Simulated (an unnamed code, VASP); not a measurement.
One calculation of Ti, two programs

```
Ti
1.0
     0.00000    4.75110    2.56331
     4.25139    0.00000    2.56331
     4.25139    4.75110    0.00000
Ti
6
Direct
  0.84918 0.51596 0.65070
  0.51596 0.84918 0.98416
  0.59930 0.26584 0.40082
  0.26584 0.59930 0.73404
  0.93256 0.93256 0.06744
  0.18256 0.18256 0.31744
```

Alike in both runs: functional PBE; k mesh 4 × 4 × 4; occupations gaussian, width 0.1 eV; no spin polarisation.

The unnamed code relaxed the structure, and its values are those at the end. VASP's run is a single point on that final structure, the one shown.

```csv
,VASP,unnamed code
version,VASP 6.6.1,unnamed code
potentials or method,"VASP PAW PBE potentials, release 64 (Ti_sv)","scalar-relativistic, plane waves, PAW"
plane-wave cutoff (eV),500,420
valence electrons in the cell,72,72
```

```tsv
	VASP	unnamed code	unnamed code less VASP
gap on the k mesh at the Fermi level (eV)	none	none	-
pressure (GPa)	-0.2	0.1	+0.26
```

A gap of «none» marks a metal or a gap that the smearing closes.

The k mesh is coarse, so the values compare programs but aren't converged.
